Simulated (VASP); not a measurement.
# Ga2Se (R-3m) in VASP: relaxation of cell and atoms with PBE

Aim: the relaxation of cell and atoms of Ga2Se with PBE.

All numbers are computed with VASP 6.6.1; they aren't measurements. Logs are shortened: lines on timing, memory, paths and dates and some standing lists are left out, and cuts for length are marked.

**1. The cell of the first run**

It takes space group R-3m (No. 166, trigonal). The conventional cell has a = 3.826 Å, b = 3.826 Å, c = 16.075 Å, α = 90.00°, β = 90.00°, γ = 120.00°. Within 4.1 Å of Ga (site symmetry 3m) lie 4 Se at 2.78 to 3.67 Å and 12 Ga at 2.97 to 4.03 Å. Se (site symmetry -3m) has 8 Ga at 2.78 to 3.67 Å and 6 Se at 3.83 Å within 3.9 Å.

**2. Relaxation of cell and atoms, PBE**

INCAR reads:

```
SYSTEM = Ga2Se
  PREC = Accurate
  ENCUT = 600
  EDIFF = 1E-6
  ISMEAR = 0
  SIGMA = 0.1
  LREAL = .False.
  LASPH = .True.
  NELM = 100
  ALGO = Fast
  ISIF = 3
  LWAVE = .False.
  LCHARG = .False.
  GGA = PE
  IBRION = 2
  NSW = 100
  EDIFFG = -0.01
```

KPOINTS reads:

```
Automatic mesh
0
Gamma
  12 12 12
  0 0 0
```

POSCAR reads:

```
Ga2Se
1.0
    1.9129508426      1.1044426839      5.3582950483
   -1.9129508426      1.1044426839      5.3582950483
    0.0000000000     -2.2088853678      5.3582950483
Ga Se
2 1
Direct
    0.7714545355      0.7714545355      0.7714545355
    0.2285454645      0.2285454645      0.2285454645
    0.0000000000      0.0000000000      0.0000000000
```

Potentials or basis: VASP PAW PBE potentials, release 64 (Ga_d, Se).

Launch:

```console
cat potpaw_PBE.64/Ga_d/POTCAR potpaw_PBE.64/Se/POTCAR > POTCAR
mpirun -np 1 vasp_std > vasp.out
```

OUTCAR:

```text
SYSTEM = Ga2Se
   PREC = Accurate
   ENCUT = 600
   EDIFF = 1E-6
   ISMEAR = 0
   LREAL = .False.
   LASPH = .True.
   NELM = 100
   ISIF = 3
   GGA = PE
   IBRION = 2
   NSW = 100
   EDIFFG = -0.01

 ion  position               nearest neighbor table
   1  0.771  0.771  0.771-   3 2.78   3 2.78   3 2.78
   2  0.229  0.229  0.229-   3 2.78   3 2.78   3 2.78
   3  0.000  0.000  0.000-   1 2.78   2 2.78   1 2.78   1 2.78   2 2.78   2 2.78

  LATTYP: Found a trigonal (rhomboedric) cell.
 ALAT       =     5.7957312216
 COS(alpha) =     0.7821181058

  Lattice vectors:

 A1 = (   1.9129508426,   1.1044426839,   5.3582950483)
 A2 = (  -1.9129508426,   1.1044426839,   5.3582950483)
 A3 = (   0.0000000000,  -2.2088853678,   5.3582950483)

Analysis of symmetry for initial positions (statically):
=====================================================================
 Subroutine PRICEL returns:
 Original cell was already a primitive cell.

 Routine SETGRP: Setting up the symmetry group for a
 trigonal (rhombohedral) supercell.

 Subroutine GETGRP returns: Found 12 space group operations
 (whereof 12 operations were pure point group operations)
 out of a pool of 12 trial point group operations.

The static configuration has the point symmetry D_3d.

Analysis of symmetry for dynamics (positions and initial velocities):
=====================================================================
 Subroutine PRICEL returns:
 Original cell was already a primitive cell.

 Routine SETGRP: Setting up the symmetry group for a
 trigonal (rhombohedral) supercell.

 Subroutine GETGRP returns: Found 12 space group operations
 (whereof 12 operations were pure point group operations)
 out of a pool of 12 trial point group operations.

The dynamic configuration has the point symmetry D_3d.

 Subroutine INISYM returns: Found 12 space group operations
 (whereof 12 operations are pure point group operations),
 and found     1 'primitive' translations

----------------------------------------------------------------------------------------

                                     Primitive cell

  volume of cell :      67.9243

  direct lattice vectors                    reciprocal lattice vectors
     1.912950843  1.104442684  5.358295048     0.261376293  0.150905673  0.062208843
    -1.912950843  1.104442684  5.358295048    -0.261376293  0.150905673  0.062208843
     0.000000000 -2.208885368  5.358295048     0.000000000 -0.301811346  0.062208843

  length of vectors
     5.795731222  5.795731222  5.795731222     0.308155852  0.308155852  0.308155852

  position of ions in fractional coordinates (direct lattice)
     0.771454535  0.771454535  0.771454535
     0.228545465  0.228545465  0.228545465
     0.000000000  0.000000000  0.000000000

  ion indices of the primitive-cell ions
   primitive index   ion index
                 1           1
                 2           2
                 3           3

----------------------------------------------------------------------------------------

 KPOINTS: Automatic mesh

Automatic generation of k-mesh.
 Grid dimensions read from file:
 generate k-points for:   12   12   12

 Generating k-lattice:

  Cartesian coordinates                     Fractional coordinates (reciprocal lattice)
     0.021781358  0.012575473  0.005184070     0.083333333  0.000000000 -0.000000000
    -0.021781358  0.012575473  0.005184070     0.000000000  0.083333333 -0.000000000
     0.000000000 -0.025150946  0.005184070    -0.000000000 -0.000000000  0.083333333

  Length of vectors
     0.025679654  0.025679654  0.025679654

  Shift w.r.t. Gamma in fractional coordinates (k-lattice)
     0.000000000  0.000000000  0.000000000

 Subroutine IBZKPT returns following result:
 ===========================================

 Found    189 irreducible k-points:

 Following reciprocal coordinates:
            Coordinates               Weight
  0.000000  0.000000  0.000000      1.000000
  0.083333 -0.000000  0.000000      6.000000
  0.166667 -0.000000  0.000000      6.000000
  0.250000 -0.000000  0.000000      6.000000
  0.333333 -0.000000  0.000000      6.000000
  0.416667 -0.000000  0.000000      6.000000
[... 16 lines left out ...]
  0.500000  0.166667  0.000000     12.000000
 -0.416667  0.166667  0.000000     12.000000
 [... further k-points ...]
   k-points           NKPTS =    189   k-points in BZ     NKDIM =    189   number of bands    NBANDS=     20
   number of dos      NEDOS =    301   number of ions     NIONS =      3
   total plane-waves  NPLWV = 110592
   dimension x,y,z NGX =    48 NGY =   48 NGZ =   48
   dimension x,y,z NGXF=    96 NGYF=   96 NGZF=   96
   ions per type =               2   1
   NGX,Y,Z   is equivalent  to a cutoff of  13.77, 13.77, 13.77 a.u.
   NGXF,Y,Z  is equivalent  to a cutoff of  27.54, 27.54, 27.54 a.u.
 SYSTEM =  Ga2Se
   PREC   = accura    normal or accurate (medium, high low for compatibility)
   ISTART =      0    job   : 0-new  1-cont  2-samecut
   ICHARG =      2    charge: 1-file 2-atom 10-const
   ISPIN  =      1    spin polarized calculation?
   LNONCOLLINEAR =      F non collinear calculations
   LSORBIT =      F    spin-orbit coupling
   LASPH  =      T    aspherical Exc in radial PAW
   ENCUT  =  600.0 eV  44.10 Ry    6.64 a.u.  11.58 11.58 11.58*2*pi/ulx,y,z
   NELM   =    100;   NELMIN=  2; NELMDL= -5     # of ELM steps
   EDIFF  = 0.1E-05   stopping-criterion for ELM
   LREAL  =      F    real-space projection
   EDIFFG = -.1E-01   stopping-criterion for IOM
   NSW    =    100    number of steps for IOM
   IBRION =      2    ionic relax: 0-MD 1-quasi-New 2-CG
   NFREE  =      1    steps in history (QN), initial steepest desc. (CG)
   ISIF   =      3    stress and relaxation
   ISYM   =      2    0-nonsym 1-usesym 2-fastsym
   POTIM  = 0.5000    time-step for ionic-motion
   TEBEG  =    0.0;   TEEND  =   0.0 temperature during run
   PSTRESS=    0.0 pullay stress
   NELECT =      32.0000    total number of electrons
   NUPDOWN=      -1.0000    fix difference up-down
   EMIN   =  10.00;   EMAX   =-10.00  energy-range for DOS
   EFERMI =   0.00;   METHOD = LEGACY
   ISMEAR =     0;   SIGMA  =   0.10  broadening in eV -4-tet -1-fermi 0-gaus
   EFERMI_NEDOS =   21; number of points for ismear=-14 and -15
   IALGO  =     68    algorithm
   IMIX   =      4    mixing-type and parameters
     AMIX     =   0.40;   BMIX     =  1.00
     AMIX_MAG =   1.60;   BMIX_MAG =  1.00
  volume/ion in A,a.u.               =      22.64       152.79
  Fermi-wavevector in a.u.,A,eV,Ry     =   1.273845  2.407218 22.077911  1.622681
  Thomas-Fermi vector in A             =   2.406646
   LORBIT       =      0    0 simple, 1 ext, 2 COOP (PROOUT), +10 PAW based schemes
   GGA     = PE    functional components
   LHFCALC =     F    Hartree Fock is set to
   AEXX    =    0.0000 exact exchange contribution
   IVDW    =     0    specifies the selected vdW correction
   LEPSILON=     F    determine dielectric tensor
   LRPA    =     F    only Hartree local field effects (RPA)
 conjugate gradient relaxation of ions
 non-spin polarized calculation
 RMM-DIIS sequential band-by-band and
 Gauss-broadening in eV      SIGMA  =   0.10
  energy-cutoff  :      600.00
  volume of cell :       67.92
 maximum number of plane-waves:      2308
 NGX is ok and might be reduce to    48

--------------------------------------- Ionic step        1  -------------------------------------------

 number of electron      32.0000002 magnetization

 Free energy of the ion-electron system (eV)
  ---------------------------------------------------
  ext. energy  EPLUGINS =         0.00000000
  ---------------------------------------------------
  free energy    TOTEN  =        -9.92292665 eV

  energy without entropy =       -9.91934611  energy(sigma->0) =       -9.92113638

------------------------ aborting loop because EDIFF is reached ----------------------------------------

  FORCE on cell =-STRESS in cart. coord.  units (eV):
  Direction    XX          YY          ZZ          XY          YZ          ZX
  --------------------------------------------------------------------------------------
  -------------------------------------------------------------------------------------
  Total       -0.2613287     -0.2613287      0.3882412      0.0000000      0.0000000     -0.0000000
  in kB       -6.1641437     -6.1641437      9.1577202      0.0000000      0.0000000     -0.0000000
  external PRESSURE =      -1.0568557 kB  Pullay stress =       0.0000000 kB
[... 281 lines left out ...]
  energy  without entropy=       -9.9243372588  energy(sigma->0) =       -9.92617505

--------------------------------------- Ionic step        9  -------------------------------------------

 number of electron      32.0000000 magnetization

 Free energy of the ion-electron system (eV)
  ---------------------------------------------------
  ext. energy  EPLUGINS =         0.00000000
  ---------------------------------------------------
  free energy    TOTEN  =        -9.92801546 eV

  energy without entropy =       -9.92433720  energy(sigma->0) =       -9.92617633

 E-fermi :   4.4108     XC(G=0):  -9.9895

 val. band max:        4.3817358725   @ k =  -0.4167  -0.4167   0.0833
 cond. band min:       4.4429875903   @ k =  -0.1667  -0.4167   0.0833
 fundamental gap:      0.0612517178
 Fermi energy:         4.4108256512

 k-point     1 :       0.0000    0.0000    0.0000
  band No.  band energies     occupation
      1     -10.5931      2.00000
      2     -10.5931      2.00000
      3     -10.5677      2.00000
      4     -10.5677      2.00000
      5     -10.5560      2.00000
      6     -10.4854      2.00000
[... 12 lines left out ...]
     19       7.6293      0.00000
[... 513 lines left out ...]
      4     -10.5460      2.00000
      5     -10.5245      2.00000
      6     -10.5134      2.00000
[... 12 lines left out ...]
     19       8.1669      0.00000
     20       9.1084      0.00000

 [... further k-points ...]

------------------------ aborting loop because EDIFF is reached ----------------------------------------

  FORCE on cell =-STRESS in cart. coord.  units (eV):
  Direction    XX          YY          ZZ          XY          YZ          ZX
  --------------------------------------------------------------------------------------
  -------------------------------------------------------------------------------------
  Total        0.0151171      0.0151171      0.0196193      0.0000000      0.0000000      0.0000000
  in kB        0.3601336      0.3601336      0.4673879      0.0000000      0.0000000      0.0000000
  external PRESSURE =       0.3958850 kB  Pullay stress =       0.0000000 kB
[... 18 lines left out ...]
  FREE ENERGIE OF THE ION-ELECTRON SYSTEM (eV)
  ---------------------------------------------------
  free  energy   TOTEN  =        -9.9280154554 eV

  energy  without entropy=       -9.9243372040  energy(sigma->0) =       -9.92617633

 reached required accuracy - stopping structural energy minimisation
```

It took 30 min on 1 thread of Oxide Virtual Turin-like, shared host; peak memory 0.52 GiB.

What came out:

```yaml
Free_energy: -9.9280 eV
Relaxed_volume: 22.42 Å³/atom
Relaxed_cell: a = 5.842 Å, b = 5.842 Å, c = 5.842 Å, α = 37.82°, β = 37.82°, γ = 37.82°
Space_group_after_relaxing_to_0.1_Å: R-3m (No. 166)
Energy_gained_by_relaxing: 1.7 meV/atom
Ionic_steps: 9
Pressure_after_relaxing: 0.0 GPa
Largest_force_after_relaxing: 0.007 eV/Å
Band_gap_on_the_k_mesh: zero (bands 16 and 17 overlap by 2.32 eV)
```

Forces in eV/Å, atoms in the order of the input:
```
Ga   0.000  0.000  0.007
Ga   0.000  0.000 -0.007
Se   0.000  0.000  0.000
```

Step by step:
```csv
step,energy change (eV),largest force (eV/Å),pressure (GPa),volume (Å³)
1,0.0000,0.0342,-0.11,67.92
2,-0.0036,0.0109,-0.14,67.78
3,-0.0048,0.0070,-0.19,67.65
4,-0.0048,0.0104,-0.18,67.62
5,-0.0051,0.0158,-0.01,67.31
6,-0.0051,0.0139,-0.05,67.31
7,-0.0051,0.0056,0.15,67.25
8,-0.0051,0.0145,-0.06,67.26
9,-0.0051,0.0073,0.04,67.25
```

Final structure:
```
Ga Se
1.0
     1.89309    1.09298    5.41729
    -1.89309    1.09298    5.41729
     0.00000   -2.18595    5.41729
Ga Se
2 1
Direct
  0.77168 0.77168 0.77168
  0.22832 0.22832 0.22832
  0.00000 0.00000 0.00000
```

The gap in the log of VASP goes by the Fermi energy; the results here count the filled bands.